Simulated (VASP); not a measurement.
Crystal: K.

```
K
1.0
    -2.61250    2.61250    2.61250
     2.61250   -2.61250    2.61250
     2.61250    2.61250   -2.61250
K
1
Direct
  0.00000 0.00000 0.00000
```

- Program: VASP 6.6.1
- Task: relaxation of cell and atoms
- Functional: LDA
- Potentials or basis: VASP PAW LDA potentials, release 64 (K_sv)
- Cutoff: 500 eV
- k mesh: 9 × 9 × 9
- Occupations: fermi-dirac, width 0.1 eV
- Spin: no spin polarisation

At the start: pressure -0.4 GPa; volume 71.32 Å³/atom.

Question: How do energy, volume and symmetry change on relaxing?

Answer: Over 3 steps the energy falls by 10.0 meV/atom and the volume is 64.22 Å³/atom (-10.0 %); space group Im-3m (No. 229, to 0.1 Å) before and after.

The path:
| step | energy change (eV) | largest force (eV/Å) | pressure (GPa) | volume (Å³) |
| --- | --- | --- | --- | --- |
| 1 | 0.0000 | 0.0000 | -0.40 | 71.32 |
| 2 | -0.0041 | 0.0000 | -0.32 | 69.50 |
| 3 | -0.0100 | 0.0000 | -0.02 | 64.22 |

Final structure:
```
K
1.0
    -2.52276    2.52276    2.52276
     2.52276   -2.52276    2.52276
     2.52276    2.52276   -2.52276
K
1
Direct
  0.00000 0.00000 0.00000
```

Timing: the LDA cell relaxation behind this took 44 s of wall time on one MPI rank of Intel Xeon Platinum 8259CL (Skylake/Cascade Lake). Launch command: `mpirun -np 1 vasp_std > vasp.out`. The host was shared with other jobs.
